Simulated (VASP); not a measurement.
# GeTeO in VASP: single point with PBE

Aim: the single point of GeTeO with PBE.

Program: VASP 6.6.1. These are calculated values, not measurements. Logs are shortened: lines on timing, memory, paths and dates and some standing lists are left out, and cuts for length are marked.

### 1 The cell of the first run

The cell holds a slab with vacuum, 3 atoms: a = 3.225 Å, b = 3.225 Å, c = 29.114 Å, α = 90.00°, β = 90.00°, γ = 120.00°.

### 2 Single point, PBE

Contents of INCAR:

```
ALGO = Normal
DIPOL = 0.5 0.5 0.309
EDIFF = 1E-6
ENCUT = 520
GGA = PE
IDIPOL = 3
ISIF = 2
ISMEAR = -1
LASPH = True
LCHARG = False
LDIPOL = True
LREAL = False
LWAVE = False
NBANDS = 20
NELM = 80
PREC = Accurate
SIGMA = 0.02
```

Contents of KPOINTS:

```
k-points
0
Gamma
  12 12 1
```

Contents of POSCAR:

```
GeTeO
1.0
    3.2254951209      0.0000000000      0.0000000000
   -1.6127475604      2.7933607145      0.0000000000
    0.0000000000      0.0000000000     29.1135052984
Ge O Te
1 1 1
Direct
    0.0000000000      0.0000000000      0.3324116989
    0.3333333333      0.6666666667      0.3606761910
    0.6666666667      0.3333333333      0.2343167534
```

Potentials or basis: VASP PAW PBE potentials, release 64 (Ge_d, O, Te).

Command:

```bash
> cat potpaw_PBE.64/Ge_d/POTCAR potpaw_PBE.64/O/POTCAR potpaw_PBE.64/Te/POTCAR > POTCAR
> mpirun -np 1 vasp_std > vasp.out
```

OUTCAR:

```text
EDIFF = 1E-6
   ENCUT = 520
   GGA = PE
   ISIF = 2
   ISMEAR = -1
   LASPH = True
   LREAL = False
   NELM = 80
   PREC = Accurate

 ion  position               nearest neighbor table
   1  0.000  0.000  0.332-   2 2.04   2 2.04   2 2.04
   2  0.333  0.667  0.361-   1 2.04   1 2.04   1 2.04
   3  0.667  0.333  0.234-

  LATTYP: Found a hexagonal cell.
 ALAT       =     3.2254951209
 C/A-ratio  =     9.0260577701

  Lattice vectors:

 A1 = (   3.2254951209,   0.0000000000,   0.0000000000)
 A2 = (  -1.6127475604,   2.7933607145,   0.0000000000)
 A3 = (   0.0000000000,   0.0000000000,  29.1135052984)

Analysis of symmetry for initial positions (statically):
=====================================================================
 Subroutine PRICEL returns:
 Original cell was already a primitive cell.

 Routine SETGRP: Setting up the symmetry group for a
 hexagonal supercell.

 Subroutine GETGRP returns: Found  6 space group operations
 (whereof  6 operations were pure point group operations)
 out of a pool of 24 trial point group operations.

The static configuration has the point symmetry C_3v.

Analysis of symmetry for dynamics (positions and initial velocities):
=====================================================================
 Subroutine PRICEL returns:
 Original cell was already a primitive cell.

 Routine SETGRP: Setting up the symmetry group for a
 hexagonal supercell.

 Subroutine GETGRP returns: Found  6 space group operations
 (whereof  6 operations were pure point group operations)
 out of a pool of 24 trial point group operations.

The dynamic configuration has the point symmetry C_3v.

 Subroutine INISYM returns: Found  6 space group operations
 (whereof  6 operations are pure point group operations),
 and found     1 'primitive' translations

----------------------------------------------------------------------------------------

                                     Primitive cell

  volume of cell :     262.3118

  direct lattice vectors                    reciprocal lattice vectors
     3.225495121  0.000000000  0.000000000     0.310029922  0.178995859  0.000000000
    -1.612747560  2.793360714  0.000000000     0.000000000  0.357991718  0.000000000
     0.000000000  0.000000000 29.113505298     0.000000000  0.000000000  0.034348320

  length of vectors
     3.225495121  3.225495121 29.113505298     0.357991718  0.357991718  0.034348320

  position of ions in fractional coordinates (direct lattice)
     0.000000000  0.000000000  0.332411699
     0.333333333  0.666666667  0.360676191
     0.666666667  0.333333333  0.234316753

  ion indices of the primitive-cell ions
   primitive index   ion index
                 1           1
                 2           2
                 3           3

----------------------------------------------------------------------------------------

 KPOINTS: k-points

Automatic generation of k-mesh.
 Grid dimensions read from file:
 generate k-points for:   12   12    1

 Generating k-lattice:

  Cartesian coordinates                     Fractional coordinates (reciprocal lattice)
     0.025835827  0.014916322  0.000000000     0.083333333  0.000000000  0.000000000
     0.000000000  0.029832643  0.000000000     0.000000000  0.083333333  0.000000000
     0.000000000  0.000000000  0.034348320     0.000000000  0.000000000  1.000000000

  Length of vectors
     0.029832643  0.029832643  0.034348320

  Shift w.r.t. Gamma in fractional coordinates (k-lattice)
     0.000000000  0.000000000  0.000000000

 Subroutine IBZKPT returns following result:
 ===========================================

 Found     19 irreducible k-points:

 Following reciprocal coordinates:
            Coordinates               Weight
  0.000000  0.000000  0.000000      1.000000
  0.083333  0.000000  0.000000      6.000000
  0.166667  0.000000  0.000000      6.000000
  0.250000  0.000000  0.000000      6.000000
  0.333333  0.000000  0.000000      6.000000
  0.416667  0.000000  0.000000      6.000000
[... 11 lines left out ...]
  0.333333  0.250000  0.000000     12.000000
  0.333333  0.333333  0.000000      2.000000
   k-points           NKPTS =     19   k-points in BZ     NKDIM =     19   number of bands    NBANDS=     20
   number of dos      NEDOS =    301   number of ions     NIONS =      3
   total plane-waves  NPLWV = 129024
   dimension x,y,z NGX =    24 NGY =   24 NGZ =  224
   dimension x,y,z NGXF=    48 NGYF=   48 NGZF=  448
   ions per type =               1   1   1
   NGX,Y,Z   is equivalent  to a cutoff of  12.37, 12.37, 12.79 a.u.
   NGXF,Y,Z  is equivalent  to a cutoff of  24.74, 24.74, 25.58 a.u.
 SYSTEM =  unknown system
   PREC   = accura    normal or accurate (medium, high low for compatibility)
   ISTART =      0    job   : 0-new  1-cont  2-samecut
   ICHARG =      2    charge: 1-file 2-atom 10-const
   ISPIN  =      1    spin polarized calculation?
   LNONCOLLINEAR =      F non collinear calculations
   LSORBIT =      F    spin-orbit coupling
   LASPH  =      T    aspherical Exc in radial PAW
   ENCUT  =  520.0 eV  38.22 Ry    6.18 a.u.   6.00  6.00 54.13*2*pi/ulx,y,z
   NELM   =     80;   NELMIN=  2; NELMDL= -5     # of ELM steps
   EDIFF  = 0.1E-05   stopping-criterion for ELM
   LREAL  =      F    real-space projection
   EDIFFG = 0.1E-04   stopping-criterion for IOM
   NSW    =      0    number of steps for IOM
   IBRION =     -1    ionic relax: 0-MD 1-quasi-New 2-CG
   NFREE  =      0    steps in history (QN), initial steepest desc. (CG)
   ISIF   =      2    stress and relaxation
   ISYM   =      2    0-nonsym 1-usesym 2-fastsym
   POTIM  = 0.5000    time-step for ionic-motion
   TEBEG  =    0.0;   TEEND  =   0.0 temperature during run
   PSTRESS=    0.0 pullay stress
   NELECT =      26.0000    total number of electrons
   NUPDOWN=      -1.0000    fix difference up-down
   EMIN   =  10.00;   EMAX   =-10.00  energy-range for DOS
   EFERMI =   0.00;   METHOD = LEGACY
   ISMEAR =    -1;   SIGMA  =   0.02  broadening in eV -4-tet -1-fermi 0-gaus
   EFERMI_NEDOS =   21; number of points for ismear=-14 and -15
   IALGO  =     38    algorithm
   IMIX   =      4    mixing-type and parameters
     AMIX     =   0.40;   BMIX     =  1.00
     AMIX_MAG =   1.60;   BMIX_MAG =  1.00
  volume/ion in A,a.u.               =      87.44       590.06
  Fermi-wavevector in a.u.,A,eV,Ry     =   0.757635  1.431722  7.809889  0.574011
  Thomas-Fermi vector in A             =   1.856025
   LORBIT       =      0    0 simple, 1 ext, 2 COOP (PROOUT), +10 PAW based schemes
   GGA     = PE    functional components
   LHFCALC =     F    Hartree Fock is set to
   AEXX    =    0.0000 exact exchange contribution
   IVDW    =     0    specifies the selected vdW correction
   LEPSILON=     F    determine dielectric tensor
   LRPA    =     F    only Hartree local field effects (RPA)
 non-spin polarized calculation
  energy-cutoff  :      520.00
  volume of cell :      262.31
 maximum number of plane-waves:      7146
 NGX is ok and might be reduce to    24
   NGX = 11   NGY = 11   NGZ =109

 dipolmoment           0.000000      0.000000     -0.003288 electrons x Angstroem

 number of electron      26.0000009 magnetization

 dipolmoment           0.000000      0.000000      0.044338 electrons x Angstroem

 Free energy of the ion-electron system (eV)
  ---------------------------------------------------
  ext. energy  EPLUGINS =         0.00000000
  ---------------------------------------------------
  free energy    TOTEN  =       -13.87854614 eV

  energy without entropy =      -13.87309535  energy(sigma->0) =      -13.87582074

 E-fermi :  -3.0431     XC(G=0):  -2.6996

 val. band max:       -3.0619564487   @ k =   0.2500   0.0833   0.0000
 cond. band min:      -3.0277693430   @ k =   0.3333   0.1667   0.0000
 fundamental gap:      0.0341871057
 Fermi energy:        -3.0430851493

 k-point     1 :       0.0000    0.0000    0.0000
  band No.  band energies     occupation
      1     -27.6503      2.00000
      2     -27.6503      2.00000
      3     -27.6304      2.00000
      4     -27.5844      2.00000
      5     -27.5844      2.00000
      6     -22.3636      2.00000
[... 12 lines left out ...]
     19       3.1454      0.00000
     20       3.4781      0.00000

 k-point     2 :       0.0833    0.0000    0.0000
  band No.  band energies     occupation
      1     -27.6586      2.00000
      2     -27.6469      2.00000
      3     -27.6239      2.00000
      4     -27.5865      2.00000
      5     -27.5848      2.00000
      6     -22.3077      2.00000
[... 12 lines left out ...]
     19       3.1467      0.00000
     20       3.2764      0.00000

 k-point     3 :       0.1667    0.0000    0.0000
  band No.  band energies     occupation
      1     -27.6754      2.00000
      2     -27.6376      2.00000
      3     -27.6127      2.00000
      4     -27.5912      2.00000
      5     -27.5856      2.00000
      6     -22.1499      2.00000
[... 12 lines left out ...]
     19       3.1899      0.00000
     20       3.6587      0.00000

 k-point     4 :       0.2500    0.0000    0.0000
  band No.  band energies     occupation
      1     -27.6956      2.00000
      2     -27.6254      2.00000
      3     -27.6060      2.00000
      4     -27.5917      2.00000
      5     -27.5862      2.00000
      6     -21.9207      2.00000
[... 314 lines left out ...]
 k-point    18 :       0.3333    0.2500    0.0000
  band No.  band energies     occupation
      1     -27.7218      2.00000
      2     -27.6179      2.00000
      3     -27.6044      2.00000
      4     -27.5928      2.00000
      5     -27.5742      2.00000
      6     -21.3058      2.00000
[... 12 lines left out ...]
     19       5.2616      0.00000
     20       6.3531      0.00000

 k-point    19 :       0.3333    0.3333    0.0000
  band No.  band energies     occupation
      1     -27.7208      2.00000
      2     -27.6191      2.00000
      3     -27.5996      2.00000
      4     -27.5970      2.00000
      5     -27.5750      2.00000
      6     -21.2683      2.00000
[... 12 lines left out ...]
     19       4.6785      0.00000
     20       6.8338      0.00000

------------------------ aborting loop because EDIFF is reached ----------------------------------------

 vacuum level on the upper side and lower side of the slab       (xc-potential included)         0.429        -0.446

  FORCE on cell =-STRESS in cart. coord.  units (eV):
  Direction    XX          YY          ZZ          XY          YZ          ZX
  --------------------------------------------------------------------------------------
  -------------------------------------------------------------------------------------
  Total        0.0205426      0.0205426     -0.0085644      0.0000000     -0.0000000      0.0000000
  in kB        0.1254725      0.1254725     -0.0523105      0.0000000     -0.0000000      0.0000000
  external PRESSURE =       0.0662115 kB  Pullay stress =       0.0000000 kB

 VOLUME and BASIS-vectors are now :
 -----------------------------------------------------------------------------
  energy-cutoff  :      520.00
  volume of cell :      262.31
      direct lattice vectors                 reciprocal lattice vectors
     3.225495121  0.000000000  0.000000000     0.310029922  0.178995859  0.000000000
    -1.612747560  2.793360714  0.000000000     0.000000000  0.357991718  0.000000000
     0.000000000  0.000000000 29.113505298     0.000000000  0.000000000  0.034348320

 POSITION                                       TOTAL-FORCE (eV/Angst)
 -----------------------------------------------------------------------------------
      0.00000      0.00000      9.67767         0.000000      0.000000     -0.026456
     -0.00000      1.86224     10.50055        -0.000000     -0.000000      0.026714
      1.61275      0.93112      6.82178        -0.000000      0.000000     -0.000258
 -----------------------------------------------------------------------------------
    total drift:                                0.000001     -0.000001     -0.000256

  FREE ENERGIE OF THE ION-ELECTRON SYSTEM (eV)
  ---------------------------------------------------
  free  energy   TOTEN  =       -13.8785461410 eV

  energy  without entropy=      -13.8730953485  energy(sigma->0) =      -13.87582074

 vacuum level on the upper side and lower side of the slab         2.979         2.089
```

Run time: 1.7 min. Hardware: 1 thread of Intel Xeon Platinum 8488C (Sapphire Rapids), shared host; peak memory 0.41 GiB.

Results:

* Free energy: -13.8785 eV
* Largest force: 0.027 eV/Å
* Band gap on the k mesh: zero (band 13 reaches -0.45 eV, above the bottom of band 14 at -3.57 eV)

Forces in eV/Å, atoms in the order of the input:
```
Ge   0.000  0.000 -0.026
O    0.000  0.000  0.027
Te   0.000  0.000  0.000
```

Levels at points of the mesh, in eV from the Fermi level:
```csv
k point,band 9,band 10,band 11,band 12,band 13,band 14,band 15,band 16,band 17,band 18
"(0.00, 0.00, 0.00)",-3.53,-3.53,-3.15,-1.53,2.46,3.99,3.99,4.74,5.47,5.70
"(0.50, 0.00, 0.00)",-5.56,-4.46,-3.99,-1.69,-0.48,1.23,2.45,4.20,6.21,6.91
```

Caveat: spin-orbit coupling is left out, which moves the levels of the heavy elements.
